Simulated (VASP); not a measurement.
Input of a VASP 6.6.1 run:

The input INCAR:

```
SYSTEM = ErB
ALGO     = Normal         ! electronic algorithm
EDIFF    = 1E-6           ! SCF threshold, eV
ENCUT    = 600            ! plane-wave cutoff, eV
GGA      = PE             ! functional
GGA_COMPAT= .FALSE.      
ISIF     = 2              ! what is computed and relaxed
ISMEAR   = 0              ! smearing method
LASPH    = .TRUE.         ! aspherical terms in the spheres
LCHARG   = .TRUE.         ! write CHGCAR
LELF     = .TRUE.         ! ELF
LMAXMIX  = 6              ! l up to which the mixer works
LREAL    = .FALSE.        ! projectors in reciprocal space
LVHAR    = .TRUE.       
LWAVE    = .FALSE.        ! write WAVECAR
NBANDS   = 20             ! bands
NELM     = 200            ! most SCF steps
PREC     = Accurate       ! precision mode
SIGMA    = 0.1            ! smearing width, eV
```

Contents of KPOINTS:

```
k-points
0
G
  6 6 6
  0 0 0
```

POSCAR

```
ErB
1.0
    0.0000000000      2.4234391900      2.4234391900
    2.4234391900      0.0000000000      2.4234391900
    2.4234391900      2.4234391900      0.0000000000
Er B
1 1
Direct
    0.0000000000      0.0000000000      0.0000000000
    0.5000000000      0.5000000000      0.5000000000
```

Potentials or basis: VASP PAW PBE potentials, release 64 (Er, B).

Launch:

```console
$ cat potpaw_PBE.64/Er/POTCAR potpaw_PBE.64/B/POTCAR > POTCAR
$ mpirun -np 1 vasp_std > vasp.out
```

**Question.** Estimate the pressure.

**Answer.** 27.1 GPa.

**Question.** Estimate the band gap on the k mesh.

**Answer.** Zero (an odd number of electrons rules out a gap without spin polarisation).

Caveat: the k points lie up to 0.37 Å⁻¹ apart, too coarse for converged energies and pressures of a metal; spin-orbit coupling is left out, which moves the levels of the heavy elements; an odd number of electrons without spin polarisation forces a metal; a magnetic or distorted state may lie lower; semilocal functionals describe open f shells poorly, which spoils levels, moments and volumes. Spin polarisation is off, so any magnetic state and its effect on volume and gap are missing.

The PBE single point behind this (2 atoms in its input) took 2.3 min (wall time) on one MPI rank of Intel Xeon (Emerald Rapids). The host was shared with other jobs.
